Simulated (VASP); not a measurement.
# ReS (Pm-3m) in VASP: further runs

The runs below take ReS through single point, with r2SCAN, PBE.

All numbers are computed with VASP 6.6.1; they aren't measurements. Logs are shortened: lines on timing, memory, paths and dates and some standing lists are left out, and cuts for length are marked.

## Step 1: The cell of the first run

Symmetry: Pm-3m, No. 221, cubic system. The conventional cell has a = 2.976 Å, b = 2.976 Å, c = 2.976 Å, α = 90.00°, β = 90.00°, γ = 90.00°. Re (site symmetry m-3m) has 8 S at 2.58 Å and 6 Re at 2.98 Å within 3.4 Å. S (site symmetry m-3m) has 8 Re at 2.58 Å and 6 S at 2.98 Å within 3.4 Å.

## Step 2: Single point, r2SCAN, collinear spin

The input, POSCAR:

```
ReS
1.0
    2.9755249397      0.0000000000      0.0000000000
    0.0000000000      2.9755249397      0.0000000000
    0.0000000000      0.0000000000      2.9755249397
Re S
1 1
Direct
    0.0000000000      0.0000000000      0.0000000000
    0.5000000000      0.5000000000      0.5000000000
```

The input, INCAR.step1:

```
ALGO = All
EDIFF = 1E-5
ENCUT = 580
GGA = PE
GGA_COMPAT = False
ISEARCH = 1
ISMEAR = 0
ISPIN = 2
KPAR = 4
LASPH = True
LCHARG = False
LMAXMIX = 4
LREAL = False
LWAVE = True
MAGMOM = 3.5 0
NBANDS = 18
NELM = 300
PREC = Accurate
SIGMA = 0.1
```

The input, INCAR.step2:

```
ALGO = All
EDIFF = 1E-6
ENCUT = 580
GGA_COMPAT = False
ISEARCH = 1
ISIF = 2
ISMEAR = 0
ISPIN = 2
ISTART = 1
KPAR = 4
LASPH = True
LCHARG = False
LMAXMIX = 4
LMIXTAU = True
LORBIT = 11
LREAL = False
LWAVE = False
MAGMOM = 3.5 0
METAGGA = R2SCAN
NBANDS = 18
NELM = 300
PREC = Accurate
SIGMA = 0.1
```

The input, KPOINTS:

```
k-points
0
Gamma
  14 14 14
```

Potentials or basis: VASP PAW PBE potentials, release 64 (Re, S).

The run is started by

```console
$ cat potpaw_PBE.64/Re/POTCAR potpaw_PBE.64/S/POTCAR > POTCAR
$ cp INCAR.step1 INCAR
$ mpirun -np 4 vasp_std > vasp.out
$ cp INCAR.step2 INCAR
$ mpirun -np 4 vasp_std > vasp.out
```

OUTCAR:

```text
EDIFF = 1E-6
   ENCUT = 580
   ISIF = 2
   ISMEAR = 0
   ISPIN = 2
   ISTART = 1
   LASPH = True
   LORBIT = 11
   LREAL = False
   METAGGA = R2SCAN
   NELM = 300
   PREC = Accurate

 ion  position               nearest neighbor table
   1  0.000  0.000  0.000-   2 2.58   2 2.58   2 2.58   2 2.58   2 2.58   2 2.58   2 2.58   2 2.58

   2  0.500  0.500  0.500-   1 2.58   1 2.58   1 2.58   1 2.58   1 2.58   1 2.58   1 2.58   1 2.58

  LATTYP: Found a simple cubic cell.
 ALAT       =     2.9755249397

  Lattice vectors:

 A1 = (   2.9755249397,   0.0000000000,   0.0000000000)
 A2 = (   0.0000000000,   2.9755249397,   0.0000000000)
 A3 = (   0.0000000000,   0.0000000000,   2.9755249397)

Analysis of symmetry for initial positions (statically):
=====================================================================
 Subroutine PRICEL returns:
 Original cell was already a primitive cell.

 Routine SETGRP: Setting up the symmetry group for a
 simple cubic supercell.

 Subroutine GETGRP returns: Found 48 space group operations
 (whereof 48 operations were pure point group operations)
 out of a pool of 48 trial point group operations.

The static configuration has the point symmetry O_h .

Analysis of symmetry for dynamics (positions and initial velocities):
=====================================================================
 Subroutine PRICEL returns:
 Original cell was already a primitive cell.

 Routine SETGRP: Setting up the symmetry group for a
 simple cubic supercell.

 Subroutine GETGRP returns: Found 48 space group operations
 (whereof 48 operations were pure point group operations)
 out of a pool of 48 trial point group operations.

The dynamic configuration has the point symmetry O_h .

Analysis of structural, dynamic, and magnetic symmetry:
=====================================================================
 Subroutine PRICEL returns:
 Original cell was already a primitive cell.

 Routine SETGRP: Setting up the symmetry group for a
 simple cubic supercell.

 Subroutine GETGRP returns: Found 48 space group operations
 (whereof 48 operations were pure point group operations)
 out of a pool of 48 trial point group operations.

The overall configuration has the point symmetry O_h .

 Subroutine INISYM returns: Found 48 space group operations
 (whereof 48 operations are pure point group operations),
 and found     1 'primitive' translations

----------------------------------------------------------------------------------------

                                     Primitive cell

  volume of cell :      26.3445

[... 106 lines left out ...]
   IMIX   =      4    mixing-type and parameters
     AMIX     =   0.40;   BMIX     =  1.00
     AMIX_MAG =   1.60;   BMIX_MAG =  1.00
  volume/ion in A,a.u.               =      13.17        88.89
  Fermi-wavevector in a.u.,A,eV,Ry     =   1.293676  2.444694 22.770695  1.673599
  Thomas-Fermi vector in A             =   2.425307
   LORBIT       =     11    0 simple, 1 ext, 2 COOP (PROOUT), +10 PAW based schemes
   METAGGA = R2SCAN    functional components
   LHFCALC =     F    Hartree Fock is set to
   AEXX    =    0.0000 exact exchange contribution
   IVDW    =     0    specifies the selected vdW correction
   LEPSILON=     F    determine dielectric tensor
   LRPA    =     F    only Hartree local field effects (RPA)
 spin polarized calculation
 Gauss-broadening in eV      SIGMA  =   0.10
  energy-cutoff  :      580.00
  volume of cell :       26.34
 maximum number of plane-waves:       861
 NGX is ok and might be reduce to    24

 number of electron      13.0000002 magnetization      -0.0000798

 Free energy of the ion-electron system (eV)
  ---------------------------------------------------
  ext. energy  EPLUGINS =         0.00000000
  ---------------------------------------------------
  free energy    TOTEN  =       -59.48724301 eV

  energy without entropy =      -59.48111992  energy(sigma->0) =      -59.48418147

 E-fermi :  10.8292     XC(G=0): -14.2528

 val. band max:       10.8155327392   @ k =   0.0714   0.0000   0.0000
 cond. band min:      10.8293463174   @ k =   0.5000   0.5000   0.2857
 fundamental gap:      0.0138135783
 Fermi energy:        10.8291661075

 spin component 1

 k-point     1 :       0.0000    0.0000    0.0000
  band No.  band energies     occupation
      1      -8.0327      1.00000
      2       5.3442      1.00000
      3       5.3442      1.00000
      4       7.6377      1.00000
      5       7.6377      1.00000
      6       7.6377      1.00000
[... 493 lines left out ...]
     17      33.0631      0.00000
     18      34.0690      0.00000

 [... further k-points ...]

 spin component 2

 k-point     1 :       0.0000    0.0000    0.0000
  band No.  band energies     occupation
      1      -8.0327      1.00000
      2       5.3442      1.00000
      3       5.3442      1.00000
      4       7.6377      1.00000
      5       7.6377      1.00000
      6       7.6377      1.00000
[... 493 lines left out ...]
     17      33.0128      0.00000
     18      34.0785      0.00000

 [... further k-points ...]
[... 5 lines left out ...]
  --------------------------------------------------------------------------------------
  -------------------------------------------------------------------------------------
  Total       -0.4514701     -0.4514701     -0.4514701     -0.0000000      0.0000000     -0.0000000
  in kB      -27.4567291    -27.4567291    -27.4567291     -0.0000000      0.0000000     -0.0000000
  external PRESSURE =     -27.4567291 kB  Pullay stress =       0.0000000 kB

 VOLUME and BASIS-vectors are now :
 -----------------------------------------------------------------------------
  energy-cutoff  :      580.00
  volume of cell :       26.34
      direct lattice vectors                 reciprocal lattice vectors
     2.975524940  0.000000000  0.000000000     0.336075153  0.000000000  0.000000000
     0.000000000  2.975524940  0.000000000     0.000000000  0.336075153  0.000000000
     0.000000000  0.000000000  2.975524940     0.000000000  0.000000000  0.336075153

 POSITION                                       TOTAL-FORCE (eV/Angst)
 -----------------------------------------------------------------------------------
      0.00000      0.00000      0.00000         0.000000      0.000000      0.000000
      1.48776      1.48776      1.48776         0.000000      0.000000      0.000000
 -----------------------------------------------------------------------------------
    total drift:                               -0.000000     -0.000000     -0.000000

  FREE ENERGIE OF THE ION-ELECTRON SYSTEM (eV)
  ---------------------------------------------------
  free  energy   TOTEN  =       -59.4872430123 eV

  energy  without entropy=      -59.4811182424  energy(sigma->0) =      -59.48418063

 total charge

# of ion       s       p       d       tot
------------------------------------------
    1        0.448   0.525   4.945   5.918
    2        1.338   2.250   0.000   3.589
--------------------------------------------------
tot          1.787   2.775   4.945   9.507

 magnetization (x)

# of ion       s       p       d       tot
------------------------------------------
    1       -0.000   0.000  -0.000  -0.000
    2       -0.000   0.000   0.000   0.000
--------------------------------------------------
tot         -0.000   0.000  -0.000  -0.000
```

OUTCAR.step1:

```text
EDIFF = 1E-5
   ENCUT = 580
   GGA = PE
   ISMEAR = 0
   ISPIN = 2
[... 1253 lines left out ...]
 -----------------------------------------------------------------------------------
      0.00000      0.00000      0.00000         0.000000      0.000000      0.000000
      1.48776      1.48776      1.48776         0.000000      0.000000      0.000000
 -----------------------------------------------------------------------------------
    total drift:                               -0.000000     -0.000000     -0.000000

  FREE ENERGIE OF THE ION-ELECTRON SYSTEM (eV)
  ---------------------------------------------------
  free  energy   TOTEN  =       -15.6273389612 eV

  energy  without entropy=      -15.6208335290  energy(sigma->0) =      -15.62408625
```

OSZICAR.step1:

```text
N       E                     dE             d eps       ncg     rms           ort
DAV:   1     0.457444931795E+02    0.45744E+02   -0.77909E+03  2160   0.111E+03
DAV:   2    -0.129789369084E+02   -0.58723E+02   -0.52791E+02  2160   0.238E+02
DAV:   3    -0.152299147161E+02   -0.22510E+01   -0.21979E+01  2160   0.617E+01
[... 17 lines left out ...]
CGA:  21    -0.156272524736E+02   -0.57898E-04   -0.58219E-04  2160   0.142E-03   0.168E-05
CGA:  22    -0.156272709514E+02   -0.18478E-04   -0.18478E-04  2160   0.122E-03  -0.652E-08
CGA:  23    -0.156273103434E+02   -0.39392E-04   -0.38960E-04  2160   0.172E-03   0.249E-05
CGA:  24    -0.156273333104E+02   -0.22967E-04   -0.23095E-04  2160   0.348E-04   0.357E-05
CGA:  25    -0.156273389612E+02   -0.56508E-05   -0.56573E-05  2160   0.192E-04   0.198E-05
   1 F= -.15627339E+02 E0= -.15624086E+02  d E =-.650543E-02  mag=     0.0002
```

It took 76 s on 4 MPI ranks of Intel Xeon 6975P-C (Granite Rapids), shared host; peak memory 0.33 GiB.

Results:

```yaml
Free_energy: -59.4872 eV
Pressure: -2.7 GPa
Net_moment: 0.00 μB per cell
Valence_electrons_inside_the_program's_atomic_spheres: Re 5.92; S 3.59
```

Caveat: the PAW data sets were made with another functional, which shifts forces and pressure a little; spin-orbit coupling is left out, which moves the levels of the heavy elements.

## Step 3: Single point, PBE

The input, INCAR:

```
SYSTEM = ReS
ALGO = Fast
EDIFF = 1E-6
ENCUT = 520
GGA = PE
ISIF = 2
ISMEAR = 0
LASPH = .TRUE.
LCHARG = .FALSE.
LREAL = .FALSE.
LWAVE = .FALSE.
NBANDS = 14
NELM = 100
PREC = Accurate
SIGMA = 0.1
```

The input, KPOINTS:

```
k-points
0
G
  14 14 14
  0 0 0
```

The input, POSCAR:

```
ReS
1.0
    2.9755249437      0.0000000000      0.0000000000
    0.0000000000      2.9755249437      0.0000000000
    0.0000000000      0.0000000000      2.9755249437
Re S
1 1
Direct
    0.0000000000      0.0000000000      0.0000000000
    0.5000000000      0.5000000000      0.5000000000
```

Potentials or basis: VASP PAW PBE potentials, release 64 (Re, S).

The run is started by

```console
$ cat potpaw_PBE.64/Re/POTCAR potpaw_PBE.64/S/POTCAR > POTCAR
$ mpirun -np 1 vasp_std > vasp.out
```

Run time: 77 s. Hardware: 1 thread of Oxide Virtual Turin-like, shared host; peak memory 0.14 GiB.

The run converged. Its results:

| Property | Result |
| --- | --- |
| Free energy | -15.6266 eV |
| Pressure | 1.0 GPa |
| Band gap on the k mesh | zero (an odd number of electrons rules out a gap without spin polarisation) |

Levels at points of the mesh, in eV from the Fermi level:
```csv
k point,band 3,band 4,band 5,band 6,band 7,band 8,band 9,band 10
"(0.00, 0.00, 0.00)",-5.29,-2.96,-2.96,-2.96,0.00,0.00,0.00,2.15
"(0.50, 0.00, 0.00)",-5.11,-5.11,-4.11,0.56,1.62,3.91,3.91,4.44
"(0.50, 0.50, 0.00)",-7.46,-5.19,-2.12,-2.12,-1.49,-0.18,2.19,4.06
"(0.50, 0.50, 0.50)",-9.25,-9.25,2.06,2.06,2.06,2.35,2.35,4.73
```

Caveat: spin-orbit coupling is left out, which moves the levels of the heavy elements; an odd number of electrons without spin polarisation forces a metal; a magnetic or distorted state may lie lower.

The gap in the log of VASP goes by the Fermi energy; the results here count the filled bands.